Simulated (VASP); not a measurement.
# Br (Pm-3m) in VASP: further runs

The runs below take Br through single point, with PBE.

Program: VASP 6.6.1. These are calculated values, not measurements. Logs are shortened: lines on timing, memory, paths and dates and some standing lists are left out, and cuts for length are marked.

### 1 The cell of the first run

It takes space group Pm-3m (No. 221, cubic). Conventional cell: a = 3.089 Å, b = 3.089 Å, c = 3.089 Å, α = 90.00°, β = 90.00°, γ = 90.00°. Br (site symmetry m-3m) has 6 Br at 3.09 Å within 4.1 Å.

### 2 Single point, PBE

Contents of INCAR:

```
SYSTEM = Br
PREC = Accurate ; ENCUT = 520
EDIFF = 1E-7 ; ISMEAR = -1
SIGMA = 0.05 ; LREAL = .False.
LASPH = .True. ; NELM = 60
ALGO = Normal ; ISIF = 2
LWAVE = .False. ; LCHARG = .True.
GGA = PE ; LELF = .True.
LVHAR = .True. ; NBANDS = 10
```

Contents of KPOINTS:

```
regular mesh
0
Gamma
  14 14 14
  0 0 0
```

Contents of POSCAR:

```
Br
1.0
    3.0890663676      0.0000000000      0.0000000000
    0.0000000000      3.0890663676      0.0000000000
    0.0000000000      0.0000000000      3.0890663676
Br
1
Direct
    0.0000000000      0.0000000000      0.0000000000
```

Potentials or basis: VASP PAW PBE potentials, release 64 (Br).

Started as:

```console
$ cat potpaw_PBE.64/Br/POTCAR > POTCAR
$ mpirun -np 1 vasp_std > vasp.out
```

OUTCAR:

```text
SYSTEM = Br
   PREC = Accurate
   ENCUT = 520
   EDIFF = 1E-7
   ISMEAR = -1
   LREAL = .False.
   LASPH = .True.
   NELM = 60
   ISIF = 2
   GGA = PE

 ion  position               nearest neighbor table
   1  0.000  0.000  0.000-

  LATTYP: Found a simple cubic cell.
 ALAT       =     3.0890663676

  Lattice vectors:

 A1 = (   3.0890663676,   0.0000000000,   0.0000000000)
 A2 = (   0.0000000000,   3.0890663676,   0.0000000000)
 A3 = (   0.0000000000,   0.0000000000,   3.0890663676)

Analysis of symmetry for initial positions (statically):
=====================================================================
 Subroutine PRICEL returns:
 Original cell was already a primitive cell.

 Routine SETGRP: Setting up the symmetry group for a
 simple cubic supercell.

 Subroutine GETGRP returns: Found 48 space group operations
 (whereof 48 operations were pure point group operations)
 out of a pool of 48 trial point group operations.

The static configuration has the point symmetry O_h .

Analysis of symmetry for dynamics (positions and initial velocities):
=====================================================================
 Subroutine PRICEL returns:
 Original cell was already a primitive cell.

 Routine SETGRP: Setting up the symmetry group for a
 simple cubic supercell.

 Subroutine GETGRP returns: Found 48 space group operations
 (whereof 48 operations were pure point group operations)
 out of a pool of 48 trial point group operations.

The dynamic configuration has the point symmetry O_h .

 Subroutine INISYM returns: Found 48 space group operations
 (whereof 48 operations are pure point group operations),
 and found     1 'primitive' translations

----------------------------------------------------------------------------------------

                                     Primitive cell

  volume of cell :      29.4769

  direct lattice vectors                    reciprocal lattice vectors
     3.089066368  0.000000000  0.000000000     0.323722407  0.000000000  0.000000000
     0.000000000  3.089066368  0.000000000     0.000000000  0.323722407  0.000000000
     0.000000000  0.000000000  3.089066368     0.000000000  0.000000000  0.323722407

  length of vectors
     3.089066368  3.089066368  3.089066368     0.323722407  0.323722407  0.323722407

  position of ions in fractional coordinates (direct lattice)
     0.000000000  0.000000000  0.000000000

  ion indices of the primitive-cell ions
[... 77 lines left out ...]
   NSW    =      0    number of steps for IOM
   IBRION =     -1    ionic relax: 0-MD 1-quasi-New 2-CG
   NFREE  =      0    steps in history (QN), initial steepest desc. (CG)
   ISIF   =      2    stress and relaxation
   ISYM   =      2    0-nonsym 1-usesym 2-fastsym
   POTIM  = 0.5000    time-step for ionic-motion
   TEBEG  =    0.0;   TEEND  =   0.0 temperature during run
   PSTRESS=    0.0 pullay stress
   NELECT =       7.0000    total number of electrons
   NUPDOWN=      -1.0000    fix difference up-down
   EMIN   =  10.00;   EMAX   =-10.00  energy-range for DOS
   EFERMI =   0.00;   METHOD = LEGACY
   ISMEAR =    -1;   SIGMA  =   0.05  broadening in eV -4-tet -1-fermi 0-gaus
   EFERMI_NEDOS =   21; number of points for ismear=-14 and -15
   IALGO  =     38    algorithm
   IMIX   =      4    mixing-type and parameters
     AMIX     =   0.40;   BMIX     =  1.00
     AMIX_MAG =   1.60;   BMIX_MAG =  1.00
  volume/ion in A,a.u.               =      29.48       198.92
  Fermi-wavevector in a.u.,A,eV,Ry     =   1.013788  1.915781 13.983593  1.027765
  Thomas-Fermi vector in A             =   2.146977
   LORBIT       =      0    0 simple, 1 ext, 2 COOP (PROOUT), +10 PAW based schemes
   GGA     = PE    functional components
   LHFCALC =     F    Hartree Fock is set to
   AEXX    =    0.0000 exact exchange contribution
   IVDW    =     0    specifies the selected vdW correction
   LEPSILON=     F    determine dielectric tensor
   LRPA    =     F    only Hartree local field effects (RPA)
 non-spin polarized calculation
  energy-cutoff  :      520.00
  volume of cell :       29.48
 maximum number of plane-waves:       840
 NGX is ok and might be reduce to    24

 number of electron       7.0000002 magnetization

 Free energy of the ion-electron system (eV)
  ---------------------------------------------------
  ext. energy  EPLUGINS =         0.00000000
  ---------------------------------------------------
  free energy    TOTEN  =        -1.21107538 eV

  energy without entropy =       -1.20002457  energy(sigma->0) =       -1.20554997

 E-fermi :   1.1751     XC(G=0):  -8.6085

 val. band max:        1.1720025608   @ k =   0.1429   0.0714   0.0000
 cond. band min:       1.1801532247   @ k =   0.2857   0.1429   0.0714
 fundamental gap:      0.0081506638
 Fermi energy:         1.1750715352

 k-point     1 :       0.0000    0.0000    0.0000
  band No.  band energies     occupation
      1     -14.4934      2.00000
      2       1.0331      1.88953
      3       1.0331      1.88953
      4       1.0331      1.88953
      5       7.6398      0.00000
      6      10.0692      0.00000
      7      10.0692      0.00000
      8      20.8910      0.00000
      9      20.8910      0.00000
     10      20.8910      0.00000
[... 287 lines left out ...]
 k-point    24 :       0.3571    0.2143    0.0000
  band No.  band energies     occupation
      1     -13.4809      2.00000
      2      -2.7383      2.00000
      3      -0.5793      2.00000
      4       1.7585      0.00002
      5       9.8669      0.00000
      6      11.4075      0.00000
      7      14.4671      0.00000
      8      15.8322      0.00000
      9      16.1360      0.00000
     10      18.4602      0.00000

 [... further k-points ...]

------------------------ aborting loop because EDIFF is reached ----------------------------------------

  FORCE on cell =-STRESS in cart. coord.  units (eV):
  Direction    XX          YY          ZZ          XY          YZ          ZX
  --------------------------------------------------------------------------------------
  -------------------------------------------------------------------------------------
  Total        0.0593146      0.0593146      0.0593146     -0.0000000     -0.0000000      0.0000000
  in kB        3.2239658      3.2239658      3.2239658     -0.0000000     -0.0000000      0.0000000
  external PRESSURE =       3.2239658 kB  Pullay stress =       0.0000000 kB

 VOLUME and BASIS-vectors are now :
 -----------------------------------------------------------------------------
  energy-cutoff  :      520.00
  volume of cell :       29.48
      direct lattice vectors                 reciprocal lattice vectors
     3.089066368  0.000000000  0.000000000     0.323722407  0.000000000  0.000000000
     0.000000000  3.089066368  0.000000000     0.000000000  0.323722407  0.000000000
     0.000000000  0.000000000  3.089066368     0.000000000  0.000000000  0.323722407

 POSITION                                       TOTAL-FORCE (eV/Angst)
 -----------------------------------------------------------------------------------
      0.00000      0.00000      0.00000         0.000000      0.000000      0.000000
 -----------------------------------------------------------------------------------
    total drift:                                0.000000      0.000000      0.000000

  FREE ENERGIE OF THE ION-ELECTRON SYSTEM (eV)
  ---------------------------------------------------
  free  energy   TOTEN  =        -1.2110753798 eV

  energy  without entropy=       -1.2000245650  energy(sigma->0) =       -1.20554997
```

Wall time 15 s (1 thread of Intel Xeon 8481C, shared host); peak memory 0.16 GiB.

Results:

```yaml
Free_energy: -1.2111 eV
Pressure: 0.3 GPa
Band_gap_on_the_k_mesh: zero (an odd number of electrons rules out a gap without spin polarisation)
```

Levels at points of the mesh, in eV from the Fermi level:
```csv
k point,band 1,band 2,band 3,band 4,band 5,band 6,band 7,band 8,band 9
"(0.00, 0.00, 0.00)",-15.67,-0.14,-0.14,-0.14,6.46,8.89,8.89,19.72,19.72
"(0.50, 0.00, 0.00)",-14.76,-4.96,0.50,0.50,9.73,10.45,11.66,13.53,13.53
"(0.50, 0.50, 0.00)",-13.91,-3.90,-3.90,1.07,5.35,11.93,15.07,15.07,15.87
"(0.50, 0.50, 0.50)",-13.09,-2.99,-2.99,-2.99,7.58,7.58,7.58,11.66,24.38
```

Caveat: an odd number of electrons without spin polarisation forces a metal; a magnetic or distorted state may lie lower.

[end of part 1 of 2]
